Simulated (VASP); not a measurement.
Set up this calculation in VASP 6.6.1, as the native input.

- Task: relaxation of shape and atoms at fixed volume
- Functional: PBE
- Potentials or basis: VASP PAW PBE potentials, release 64 (Pa, Sb)
- Cutoff: 500 eV
- k mesh: 4 × 4 × 4
- Occupations: gaussian, width 0.05 eV
- Spin: collinear spin
- Starting moments: [1.16, 1.13, 0.0, 0.0] μB
- Hubbard terms: Pa f U = 3.0 eV
- Dipole correction: no
- Further INCAR settings: ALGO = Normal; EDIFF = 1e-07; IBRION = 2; EDIFFG = -0.04; NSW = 60; ISIF = 4

The structure of PaSb lies in POSCAR:

```
PaSb
1.0
    4.8162753993      0.0000000000      0.0000000000
   -2.4081376997      4.1710168474      0.0000000000
    0.0000000000      0.0000000000      6.7127087909
Pa Sb
2 2
Direct
    0.0000000000      0.0000000000      0.0000000000
    0.0000000000      0.0000000000      0.5000000000
    0.3333333333      0.6666666667      0.2500000000
    0.6666666667      0.3333333333      0.7500000000
```

These files were run (other wordings do the same):

INCAR

```
PREC = Accurate
ENCUT = 500
EDIFF = 1E-7
ISMEAR = 0
SIGMA = 0.05
LREAL = F
LASPH = T
NELM = 200
ALGO = Normal
ISIF = 4
LWAVE = F
LCHARG = F
ISPIN = 2
MAGMOM = 1.16 1.13 0 0
LORBIT = 11
LMAXMIX = 6
LDAU = T
LDAUTYPE = 2
LDAUL = 3 -1
LDAUU = 3 0
LDAUJ = 0 0
LDAUPRINT = 1
GGA = PE
IBRION = 2
NSW = 60
EDIFFG = -0.04
GGA_COMPAT = F
NELMIN = 4
```

KPOINTS

```
Automatic mesh
0
Gamma
  4 4 4
```

Potentials or basis: VASP PAW PBE potentials, release 64 (Pa, Sb).

Run with:

```bash
$ cat potpaw_PBE.64/Pa/POTCAR potpaw_PBE.64/Sb/POTCAR > POTCAR
$ mpirun -np 1 vasp_std > vasp.out
```

It gave:

- Energy gained by relaxing: 14.7 meV/atom
- Ionic steps: 3
- Pressure after relaxing: -2.7 GPa
- Net moment: 2.87 μB per cell
- Site moments: Pa +1.29; Sb -0.04 μB
- Valence electrons inside the program's atomic spheres: Pa 10.38; Sb 2.53

Caveat: the k points lie up to 0.39 Å⁻¹ apart in the final cell; the U is typed as a test and isn't derived for this compound.

It took 13 min on 1 thread of Intel Xeon 8259CL (shared host), peak memory 0.34 GiB.
